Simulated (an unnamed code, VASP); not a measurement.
Two plane-wave programs on SnO2

File POSCAR:

```
SnO2
1.0
    4.7602164794      0.0000000000      0.1071048708
    0.0000000000      4.7602164794      0.0000000000
    0.0720127147      0.0000000000      3.2005650981
Sn O
2 4
Direct
    0.0000000000      0.0000000000      0.0000000000
    0.5000000000      0.5000000000      0.5000000000
    0.3058934983      0.3058934983      0.0000000000
    0.1941065017      0.8058934983      0.5000000000
    0.6941065017      0.6941065017      0.0000000000
    0.8058934983      0.1941065017      0.5000000000
```

File INCAR.step1:

```
SYSTEM = SnO2
  PREC = Accurate
  ENCUT = 520
  ISMEAR = 0
  SIGMA = 0.05
  LREAL = .False.
  LASPH = .True.
  NELM = 100
  NBANDS = 35
  GGA = PE
  ALGO = Normal
  EDIFF = 1E-4
  LWAVE = .True.
  LCHARG = .False.
```

INCAR.step2

```
SYSTEM = SnO2
  PREC = Accurate
  ENCUT = 520
  EDIFF = 1E-7
  ISMEAR = 0
  SIGMA = 0.05
  LREAL = .False.
  LASPH = .True.
  NELM = 100
  ALGO = Normal
  ISIF = 2
  LWAVE = .False.
  LCHARG = .True.
  METAGGA = R2SCAN
  LMIXTAU = .True.
  LELF = .True.
  LVHAR = .True.
  NBANDS = 35
  ISTART = 1
```

File KPOINTS:

```
Automatic mesh
0
Gamma
  6 6 8
  0 0 0
```

Input for the unnamed code:

```yaml
crystal:
  lattice:
    - [4.7602164794, 0.0, 0.1071048708]
    - [0.0, 4.7602164794, 0.0]
    - [0.0720127147, 0.0, 3.2005650981]
  atoms:
    - { symbol: Sn, position: [0.0, 0.0, 0.0] }
    - { symbol: Sn, position: [0.5, 0.5, 0.5] }
    - { symbol: O, position: [0.3058934983, 0.3058934983, 0.0] }
    - { symbol: O, position: [0.1941065017, 0.8058934983, 0.5] }
    - { symbol: O, position: [0.6941065017, 0.6941065017, 0.0] }
    - { symbol: O, position: [0.8058934983, 0.1941065017, 0.5] }
basis:
  ecutwfc: 500
kpoints:
  mp_grid: { grid: [6, 6, 8] }
hamiltonian:
  xc: r2scan
scf:
  occupations: { method: gaussian, width: 0.05 }
output:
  forces: true
  stress: true
  eigenvalues: true
  write_density: true
  write_potential: true
  elf: true
  volumetric_format: npy
```

Change from the starting cell: strain +0.0450 x Voigt [0, 0, 0, 0, 1, 0], atoms carried along.

Alike in both runs: task single point; functional r2SCAN; k mesh 6 × 6 × 8; occupations gaussian, width 0.05 eV; no spin polarisation.

|  | VASP | unnamed code |
| --- | --- | --- |
| version | VASP 6.6.1 | unnamed code |
| potentials or method | VASP PAW PBE potentials, release 64 (Sn_d, O) | scalar-relativistic, plane waves, PAW |
| plane-wave cutoff (eV) | 520 | 500 |
| valence electrons in the cell | 52 | 52 |

VASP gave:

```
gap on the k mesh at the Fermi level (eV)                     : 1.79
least direct gap on the mesh (eV)                             : 1.79
pressure (GPa)                                                : 1.5
traceless stress, the component that is largest in VASP (GPa) : -5.45
rms of the force components (eV/Å)                            : 0.121
```

Task: Estimate the unnamed code's values.

Result: gap on the k mesh at the Fermi level (eV): 1.77; least direct gap on the mesh (eV): 1.77; pressure (GPa): 0.4; traceless stress, the component that is largest in VASP (GPa): -5.29; rms of the force components (eV/Å): 0.109.

VASP's potentials were made for PBE, not for r2SCAN. Atom by atom the forces differ by 0.017 eV/Å (rms over components). The functional is the same, so the differences come from potentials, cutoffs and numerics.

Time and hardware:

|  | unnamed code | VASP |
| --- | --- | --- |
| wall time | 16 s | not given |
| run on | 1 thread | 1 core |
| processor | Intel Xeon 6975P-C (Granite Rapids) | virtual AMD Turin |
| launch command | `dft run input.yaml --threads 1 --pin off --max-ram 2560MiB --backend cpu --events-out ev --progress --plain --runs-dir out` | `mpirun -np 1 vasp_std > vasp.out` |

Each time is that of a single run on a shared host, so it is rough. A time includes anything else that the run computed. The unnamed code was a development build.
